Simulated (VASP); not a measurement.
## Sn2Ge3: single point with PBE

Crystal: Sn2Ge3.

```
Sn Ge
1.0
     0.00000    5.30700    5.30700
     5.30700    0.00000    5.30700
     5.30700    5.30700    0.00000
Sn Ge
4 6
Direct
  0.25000 0.25000 0.25000
  0.00000 0.00000 0.00000
  0.50000 0.50000 0.50000
  0.75000 0.75000 0.75000
  0.25000 0.75000 0.75000
  0.75000 0.25000 0.25000
  0.75000 0.25000 0.75000
  0.25000 0.75000 0.25000
  0.75000 0.75000 0.25000
  0.25000 0.25000 0.75000
```

The cell was generated, and may not be a known phase.

```yaml
Program: VASP 6.6.1
Task: single point
Functional: PBE
Potentials_or_basis: VASP PAW PBE potentials, release 64 (Sn_d, Ge_d)
Cutoff: 500 eV
k_mesh: 3 × 3 × 3
Occupations: gaussian, width 0.2 eV
Spin: no spin polarisation
Dipole_correction: no
Further_INCAR_settings: ALGO = Normal; EDIFF = 1e-06; NBANDS = 81
```

* Pressure: 0.0 GPa
* Band gap on the k mesh: zero (bands 70 and 71 overlap by 1.17 eV)

Levels at points of the mesh, in eV from the Fermi level:
| k point | band 66 | band 67 | band 68 | band 69 | band 70 | band 71 | band 72 | band 73 |
| --- | --- | --- | --- | --- | --- | --- | --- | --- |
| (0.00, 0.00, 0.00) | -1.93 | 0.08 | 0.08 | 0.08 | 1.12 | 1.12 | 1.12 | 1.80 |

Run time: 2 min on 1 thread of Intel Xeon 8481C, on a shared host, peak memory 0.44 GiB.

Caveat: spin-orbit coupling is left out, which moves the levels of the heavy elements.
